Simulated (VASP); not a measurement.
# La2AgS4 (F-43m) in VASP: a series of runs

The runs below take La2AgS4 through single point, relaxation of cell and atoms, with PBE.

Program: VASP 6.6.1. These are calculated values, not measurements. Logs are shortened: lines on timing, memory, paths and dates and some standing lists are left out, and cuts for length are marked.

**1. The cell of the first run**

The structure is cubic, space group F-43m (No. 216). The conventional cell has a = 9.344 Å, b = 9.344 Å, c = 9.344 Å, α = 90.00°, β = 90.00°, γ = 90.00°. Within 3.8 Å of La (site symmetry -43m) lie 4 S at 2.85 Å. Within 5.5 Å of La (site symmetry -43m) lie 4 La at 4.05 Å and 4 Ag at 4.05 Å and 24 S at 4.10 to 5.45 Å. Within 5.0 Å of Ag (site symmetry -43m) lie 12 S at 3.82 Å and 10 La at 4.05 to 4.67 Å. Within 2.6 Å of S (site symmetry 3m) lie 3 S at 1.95 Å.

The cell was generated, and may not be a known phase.

**2. Single point, PBE**

INCAR reads:

```
SYSTEM = La2AgS4
ALGO = Normal
EDIFF = 1E-6
ENCUT = 520
GGA = PE
ISIF = 2
ISMEAR = 0
LASPH = .True.
LCHARG = .False.
LREAL = .False.
LWAVE = .False.
NBANDS = 38
NELM = 80
PREC = Accurate
SIGMA = 0.1
```

KPOINTS reads:

```
k-points
0
Gamma
  4 4 4
  0 0 0
```

POSCAR reads:

```
La2AgS4
1.0
    0.0000000000      4.6717573200      4.6717573200
    4.6717573200      0.0000000000      4.6717573200
    4.6717573200      4.6717573200      0.0000000000
La Ag S
2 1 4
Direct
    0.0000000000      0.0000000000      0.0000000000
    0.2500000000      0.2500000000      0.2500000000
    0.5000000000      0.5000000000      0.5000000000
    0.8237745200      0.8237745200      0.8237745200
    0.8237745200      0.8237745200      0.5286764400
    0.8237745200      0.5286764400      0.8237745200
    0.5286764400      0.8237745200      0.8237745200
```

Potentials or basis: VASP PAW PBE potentials, release 64 (La, Ag, S).

Launch:

```
$ cat potpaw_PBE.64/La/POTCAR potpaw_PBE.64/Ag/POTCAR potpaw_PBE.64/S/POTCAR > POTCAR
$ mpirun -np 1 vasp_std > vasp.out
```

OUTCAR:

```text
SYSTEM = La2AgS4
   EDIFF = 1E-6
   ENCUT = 520
   GGA = PE
   ISIF = 2
   ISMEAR = 0
   LASPH = .True.
   LREAL = .False.
   NELM = 80
   PREC = Accurate

 ion  position               nearest neighbor table
   1  0.000  0.000  0.000-   7 2.85   6 2.85   5 2.85   4 2.85
   2  0.250  0.250  0.250-
   3  0.500  0.500  0.500-
   4  0.824  0.824  0.824-   5 1.95   6 1.95   7 1.95   1 2.85
   5  0.824  0.824  0.529-   4 1.95   6 1.95   7 1.95   1 2.85
   6  0.824  0.529  0.824-   4 1.95   5 1.95   7 1.95   1 2.85
   7  0.529  0.824  0.824-   4 1.95   5 1.95   6 1.95   1 2.85

  LATTYP: Found a face centered cubic cell.
 ALAT       =     9.3435146400

  Lattice vectors:

 A1 = (   0.0000000000,   4.6717573200,   4.6717573200)
 A2 = (   4.6717573200,   0.0000000000,   4.6717573200)
 A3 = (   4.6717573200,   4.6717573200,   0.0000000000)

Analysis of symmetry for initial positions (statically):
=====================================================================
 Subroutine PRICEL returns:
 Original cell was already a primitive cell.

 Routine SETGRP: Setting up the symmetry group for a
 face centered cubic supercell.

 Subroutine GETGRP returns: Found 24 space group operations
 (whereof 24 operations were pure point group operations)
 out of a pool of 48 trial point group operations.

The static configuration has the point symmetry T_d .

Analysis of symmetry for dynamics (positions and initial velocities):
=====================================================================
 Subroutine PRICEL returns:
 Original cell was already a primitive cell.

 Routine SETGRP: Setting up the symmetry group for a
 face centered cubic supercell.

 Subroutine GETGRP returns: Found 24 space group operations
 (whereof 24 operations were pure point group operations)
 out of a pool of 48 trial point group operations.

The dynamic configuration has the point symmetry T_d .

 Subroutine INISYM returns: Found 24 space group operations
 (whereof 24 operations are pure point group operations),
 and found     1 'primitive' translations

----------------------------------------------------------------------------------------

                                     Primitive cell

  volume of cell :     203.9252

  direct lattice vectors                    reciprocal lattice vectors
     0.000000000  4.671757320  4.671757320    -0.107026107  0.107026107  0.107026107
     4.671757320  0.000000000  4.671757320     0.107026107 -0.107026107  0.107026107
     4.671757320  4.671757320  0.000000000     0.107026107  0.107026107 -0.107026107

  length of vectors
     6.606862562  6.606862562  6.606862562     0.185374656  0.185374656  0.185374656

  position of ions in fractional coordinates (direct lattice)
     0.000000000  0.000000000  0.000000000
     0.250000000  0.250000000  0.250000000
     0.500000000  0.500000000  0.500000000
     0.823774520  0.823774520  0.823774520
     0.823774520  0.823774520  0.528676440
     0.823774520  0.528676440  0.823774520
     0.528676440  0.823774520  0.823774520

  ion indices of the primitive-cell ions
   primitive index   ion index
                 1           1
                 2           2
                 3           3
                 4           4
                 5           5
                 6           6
                 7           7

----------------------------------------------------------------------------------------

 KPOINTS: k-points

Automatic generation of k-mesh.
 Grid dimensions read from file:
 generate k-points for:    4    4    4

 Generating k-lattice:

  Cartesian coordinates                     Fractional coordinates (reciprocal lattice)
    -0.026756527  0.026756527  0.026756527     0.250000000  0.000000000  0.000000000
     0.026756527 -0.026756527  0.026756527     0.000000000  0.250000000  0.000000000
     0.026756527  0.026756527 -0.026756527     0.000000000  0.000000000  0.250000000

  Length of vectors
     0.046343664  0.046343664  0.046343664

  Shift w.r.t. Gamma in fractional coordinates (k-lattice)
     0.000000000  0.000000000  0.000000000

 Subroutine IBZKPT returns following result:
 ===========================================

 Found      8 irreducible k-points:

 Following reciprocal coordinates:
            Coordinates               Weight
  0.000000  0.000000  0.000000      1.000000
  0.250000  0.000000  0.000000      8.000000
  0.500000  0.000000  0.000000      4.000000
  0.250000  0.250000  0.000000      6.000000
  0.500000  0.250000  0.000000     24.000000
 -0.250000  0.250000  0.000000     12.000000
  0.500000  0.500000  0.000000      3.000000
 -0.250000  0.500000  0.250000      6.000000
   k-points           NKPTS =      8   k-points in BZ     NKDIM =      8   number of bands    NBANDS=     38
   number of dos      NEDOS =    301   number of ions     NIONS =      7
   total plane-waves  NPLWV = 125000
   dimension x,y,z NGX =    50 NGY =   50 NGZ =   50
   dimension x,y,z NGXF=   100 NGYF=  100 NGZF=  100
[... 55 lines left out ...]
  ---------------------------------------------------
  ext. energy  EPLUGINS =         0.00000000
  ---------------------------------------------------
  free energy    TOTEN  =       -19.44454530 eV

  energy without entropy =      -19.39745657  energy(sigma->0) =      -19.42100094

 E-fermi :   5.7061     XC(G=0):  -8.9469

 val. band max:        5.6547024108   @ k =   0.2500   0.0000   0.0000
 cond. band min:       5.7437497792   @ k =  -0.2500   0.2500   0.0000
 fundamental gap:      0.0890473684
 Fermi energy:         5.7060624343

 k-point     1 :       0.0000    0.0000    0.0000
  band No.  band energies     occupation
      1     -28.5980      2.00000
      2     -27.0272      2.00000
      3     -18.0103      2.00000
      4     -12.2385      2.00000
      5     -12.2385      2.00000
      6     -12.2385      2.00000
[... 30 lines left out ...]
     37       6.3949      0.00000
     38       6.4591      0.00000

 k-point     2 :       0.2500    0.0000    0.0000
  band No.  band energies     occupation
      1     -28.5978      2.00000
      2     -27.0272      2.00000
      3     -18.0131      2.00000
      4     -12.2403      2.00000
      5     -12.2403      2.00000
      6     -12.2398      2.00000
[... 30 lines left out ...]
     37       6.3721      0.00000
     38       6.3967      0.00000

 k-point     3 :       0.5000    0.0000    0.0000
  band No.  band energies     occupation
      1     -28.5977      2.00000
      2     -27.0272      2.00000
      3     -18.0160      2.00000
      4     -12.2421      2.00000
      5     -12.2421      2.00000
      6     -12.2391      2.00000
[... 30 lines left out ...]
     37       6.3467      0.00000
     38       6.4654      0.00000

 k-point     4 :       0.2500    0.2500    0.0000
  band No.  band energies     occupation
      1     -28.5978      2.00000
      2     -27.0272      2.00000
      3     -18.0140      2.00000
      4     -12.2441      2.00000
      5     -12.2441      2.00000
      6     -12.2366      2.00000
[... 30 lines left out ...]
     37       6.3592      0.00000
     38       6.3859      0.00000

 k-point     5 :       0.5000    0.2500    0.0000
  band No.  band energies     occupation
      1     -28.5976      2.00000
      2     -27.0273      2.00000
      3     -18.0168      2.00000
      4     -12.2469      2.00000
      5     -12.2459      2.00000
      6     -12.2365      2.00000
[... 30 lines left out ...]
     37       6.3774      0.00000
     38       6.4538      0.00000

 k-point     6 :      -0.2500    0.2500    0.0000
  band No.  band energies     occupation
      1     -28.5977      2.00000
      2     -27.0273      2.00000
      3     -18.0159      2.00000
      4     -12.2461      2.00000
      5     -12.2422      2.00000
      6     -12.2375      2.00000
[... 30 lines left out ...]
     37       6.3645      0.00000
     38       6.4531      0.00000

 k-point     7 :       0.5000    0.5000    0.0000
  band No.  band energies     occupation
      1     -28.5976      2.00000
      2     -27.0273      2.00000
      3     -18.0176      2.00000
      4     -12.2497      2.00000
      5     -12.2497      2.00000
      6     -12.2370      2.00000
[... 30 lines left out ...]
     37       6.3748      0.00000
     38       6.4021      0.00000

 k-point     8 :      -0.2500    0.5000    0.2500
  band No.  band energies     occupation
      1     -28.5976      2.00000
      2     -27.0273      2.00000
      3     -18.0176      2.00000
      4     -12.2508      2.00000
      5     -12.2452      2.00000
      6     -12.2360      2.00000
[... 30 lines left out ...]
     37       6.3708      0.00000
     38       6.4360      0.00000

------------------------ aborting loop because EDIFF is reached ----------------------------------------

  FORCE on cell =-STRESS in cart. coord.  units (eV):
  Direction    XX          YY          ZZ          XY          YZ          ZX
  --------------------------------------------------------------------------------------
  -------------------------------------------------------------------------------------
  Total       14.4620229     14.4620229     14.4620229     -0.0000000      0.0000000      0.0000000
  in kB      113.6236687    113.6236687    113.6236687     -0.0000000      0.0000000      0.0000000
  external PRESSURE =     113.6236687 kB  Pullay stress =       0.0000000 kB

 VOLUME and BASIS-vectors are now :
 -----------------------------------------------------------------------------
  energy-cutoff  :      520.00
  volume of cell :      203.93
      direct lattice vectors                 reciprocal lattice vectors
     0.000000000  4.671757320  4.671757320    -0.107026107  0.107026107  0.107026107
     4.671757320  0.000000000  4.671757320     0.107026107 -0.107026107  0.107026107
     4.671757320  4.671757320  0.000000000     0.107026107  0.107026107 -0.107026107

 POSITION                                       TOTAL-FORCE (eV/Angst)
 -----------------------------------------------------------------------------------
      0.00000      0.00000      0.00000        -0.000000     -0.000000     -0.000000
      2.33588      2.33588      2.33588        -0.000000     -0.000000      0.000000
      4.67176      4.67176      4.67176        -0.000000     -0.000000     -0.000000
      7.69695      7.69695      7.69695         8.216343      8.216343      8.216343
      6.31832      6.31832      7.69695        -8.216343     -8.216343      8.216343
      6.31832      7.69695      6.31832        -8.216343      8.216343     -8.216343
      7.69695      6.31832      6.31832         8.216343     -8.216343     -8.216343
 -----------------------------------------------------------------------------------
    total drift:                               -0.000000     -0.000000     -0.000000

  FREE ENERGIE OF THE ION-ELECTRON SYSTEM (eV)
  ---------------------------------------------------
  free  energy   TOTEN  =       -19.4445453011 eV

  energy  without entropy=      -19.3974565693  energy(sigma->0) =      -19.42100094
```

It took 5 min on 1 thread of Oxide Virtual Turin-like, shared host; peak memory 0.34 GiB.

Results:

```yaml
Free_energy: -19.4445 eV
Pressure: 11.4 GPa
Largest_force: 14.231 eV/Å
Band_gap_on_the_k_mesh: zero (an odd number of electrons rules out a gap without spin polarisation)
```

Forces in eV/Å, atoms in the order of the input:
```
La   0.000  0.000  0.000
La   0.000  0.000  0.000
Ag   0.000  0.000  0.000
S    8.216  8.216  8.216
S   -8.216 -8.216  8.216
S   -8.216  8.216 -8.216
S    8.216 -8.216 -8.216
```

Caveat: the cell stands under pressure; spin-orbit coupling is left out, which moves the levels of the heavy elements; an odd number of electrons without spin polarisation forces a metal; a magnetic or distorted state may lie lower.

**3. Single point, PBE**

This run uses another cell than the first one, of 32.08 Å³/atom.

INCAR reads:

```
SYSTEM = La2AgS4
PREC = Accurate
ENCUT = 520
EDIFF = 1E-7
ISMEAR = 0
SIGMA = 0.1
LREAL = .False.
LASPH = .True.
NELM = 60
ALGO = Normal
ISIF = 2
LWAVE = .False.
LCHARG = .True.
GGA = PE
LELF = .True.
LVHAR = .True.
NBANDS = 38
```

KPOINTS reads:

```
Automatic mesh
0
Gamma
  4 4 4
  0 0 0
```

POSCAR reads:

```
La2AgS4
1.0
    0.0000000000      4.8244288412      4.8244288412
    4.8244288412      0.0000000000      4.8244288412
    4.8244288412      4.8244288412      0.0000000000
La Ag S
2 1 4
Direct
    0.0000000000      0.0000000000      0.0000000000
    0.2500000000      0.2500000000      0.2500000000
    0.5000000000      0.5000000000      0.5000000000
    0.8478578399      0.8478578399      0.8478578399
    0.8478578399      0.8478578399      0.4564264804
    0.8478578399      0.4564264804      0.8478578399
    0.4564264804      0.8478578399      0.8478578399
```

Potentials or basis: VASP PAW PBE potentials, release 64 (La, Ag, S).

Launch:

```
$ cat potpaw_PBE.64/La/POTCAR potpaw_PBE.64/Ag/POTCAR potpaw_PBE.64/S/POTCAR > POTCAR
$ mpirun -np 1 vasp_std > vasp.out
```

Wall time 8.2 min (1 thread of Oxide Virtual Turin-like, shared host); peak memory 0.39 GiB.

The run converged. Its results:

```
Free energy            : -27.4978 eV
Pressure               : -0.1 GPa
Largest force          : 0.060 eV/Å
Band gap on the k mesh : zero (an odd number of electrons rules out a gap without spin polarisation)
```

Forces in eV/Å, atoms in the order of the input:
```
La   0.000  0.000  0.000
La   0.000  0.000  0.000
Ag   0.000  0.000  0.000
S   -0.035 -0.035 -0.035
S    0.035  0.035 -0.035
S    0.035 -0.035  0.035
S   -0.035  0.035  0.035
```

Levels at points of the mesh, in eV from the Fermi level:
| k point | band 25 | band 26 | band 27 | band 28 | band 29 | band 30 | band 31 | band 32 | band 33 | band 34 |
| --- | --- | --- | --- | --- | --- | --- | --- | --- | --- | --- |
| (0.00, 0.00, 0.00) | -0.86 | -0.86 | -0.86 | -0.23 | -0.23 | -0.23 | 0.32 | 0.33 | 0.33 | 0.33 |
| (0.50, 0.00, 0.00) | -1.15 | -1.14 | -0.36 | -0.36 | -0.20 | 0.15 | 0.33 | 0.34 | 0.34 | 0.35 |
| (0.50, 0.50, 0.00) | -1.10 | -0.82 | -0.82 | 0.18 | 0.18 | 0.21 | 0.32 | 0.36 | 0.36 | 0.39 |

Caveat: spin-orbit coupling is left out, which moves the levels of the heavy elements; an odd number of electrons without spin polarisation forces a metal; a magnetic or distorted state may lie lower.

**4. Relaxation of cell and atoms, PBE**

INCAR reads:

```
  PREC = Accurate
  ENCUT = 600
  EDIFF = 1E-6
  ISMEAR = 0
  SIGMA = 0.1
  LREAL = F
  LASPH = T
  NELM = 100
  ALGO = Normal
  ISIF = 3
  LWAVE = F
  LCHARG = F
  GGA = PE
  IBRION = 2
  NSW = 90
  EDIFFG = -0.04
```

KPOINTS reads:

```
Automatic mesh
0
Gamma
  4 4 4
```

POSCAR reads:

```
La2AgS4
1.0
    0.0000000000      4.6717573200      4.6717573200
    4.6717573200      0.0000000000      4.6717573200
    4.6717573200      4.6717573200      0.0000000000
La Ag S
2 1 4
Direct
    0.0000000000      0.0000000000      0.0000000000
    0.2500000000      0.2500000000      0.2500000000
    0.5000000000      0.5000000000      0.5000000000
    0.8237745200      0.8237745200      0.8237745200
    0.8237745200      0.8237745200      0.5286764400
    0.8237745200      0.5286764400      0.8237745200
    0.5286764400      0.8237745200      0.8237745200
```

Launch:

```
$ cat potpaw_PBE.64/La/POTCAR potpaw_PBE.64/Ag/POTCAR potpaw_PBE.64/S/POTCAR > POTCAR
$ mpirun -np 1 vasp_std > vasp.out
```

Wall time 22 min (1 thread of Oxide Virtual Turin-like, shared host); peak memory 0.47 GiB.

It converged, with:

```
Free energy                           : -27.4978 eV
Relaxed volume                        : 31.87 Å³/atom
Relaxed cell                          : a = 6.808 Å, b = 6.808 Å, c = 6.808 Å, α = 60.00°, β = 60.00°, γ = 60.00°
Space group after relaxing (to 0.1 Å) : F-43m (No. 216)
Energy gained by relaxing             : 1149.9 meV/atom
Ionic steps                           : 8
Pressure after relaxing               : 0.0 GPa
Band gap on the k mesh                : zero (an odd number of electrons rules out a gap without spin polarisation)
```

Forces on the atoms (eV/Å):
```
La   0.000  0.000  0.000
La   0.000  0.000  0.000
Ag   0.000  0.000  0.000
S   -0.001 -0.001 -0.001
S    0.001  0.001 -0.001
S    0.001 -0.001  0.001
S   -0.001  0.001  0.001
```

Step by step:
| step | energy change (eV) | largest force (eV/Å) | pressure (GPa) | volume (Å³) |
| --- | --- | --- | --- | --- |
| 1 | 0.0000 | 14.2324 | 11.37 | 203.93 |
| 2 | -5.7170 | 3.5089 | 1.54 | 271.20 |
| 3 | -7.9696 | 0.4108 | -1.72 | 235.89 |
| 4 | -7.9729 | 0.2272 | -1.69 | 237.23 |
| 5 | -8.0406 | 0.1908 | -0.29 | 226.70 |
| 6 | -8.0408 | 0.2219 | -0.17 | 226.03 |
| 7 | -8.0479 | 0.1034 | -0.07 | 224.41 |
| 8 | -8.0496 | 0.0024 | 0.03 | 223.08 |

Final structure:
```xyz
7
Lattice="0.0000 4.8137 4.8137 4.8137 0.0000 4.8137 4.8137 4.8137 0.0000" Properties=species:S:1:pos:R:3 pbc="T T T"
La    0.0000    0.0000    0.0000
La    2.4069    2.4069    2.4069
Ag    4.8137    4.8137    4.8137
S     8.1597    8.1597    8.1597
S     6.2814    6.2814    8.1597
S     6.2814    8.1597    6.2814
S     8.1597    6.2814    6.2814
```

Levels at points of the mesh, in eV from the Fermi level:
```
           k point  band 27  band 28  band 29  band 30  band 31  band 32
(0.00, 0.00, 0.00)    -0.87    -0.24    -0.24    -0.24     0.33     0.33
(0.50, 0.00, 0.00)    -0.36    -0.36    -0.20     0.15     0.34     0.35
(0.50, 0.50, 0.00)    -0.82     0.18     0.18     0.21     0.33     0.37
```

Caveat: spin-orbit coupling is left out, which moves the levels of the heavy elements; an odd number of electrons without spin polarisation forces a metal; a magnetic or distorted state may lie lower.

**5. Overview**

```csv
task,cell,cutoff (eV),gap on the mesh (eV),pressure (GPa),largest force (eV/Å)
single point,"a = 6.607 Å, angles 60.0°, 7 atoms, atomic positions A",520,none,11.4,14.23
single point,"a = 6.823 Å, angles 60.0°, 7 atoms, atomic positions B",520,none,-0.1,0.06
relaxation of cell and atoms,"relaxed from a = 6.607 Å, angles 60.0°, 7 atoms, atomic positions A",600,none,0.0,-
```

Alike in all rows: level PBE; potentials or basis VASP PAW PBE potentials, release 64 (La, Ag, S); no spin polarisation; k mesh 4 × 4 × 4; smearing gaussian 0.1 eV.

Caveats: spin-orbit coupling is left out, which moves the levels of the heavy elements; an odd number of electrons without spin polarisation forces a metal; a magnetic or distorted state may lie lower; the cell stands under pressure (at least some runs).

Absolute energies hang on the potentials; compare differences alone.

The gap in the log of VASP goes by the Fermi energy; the results here count the filled bands.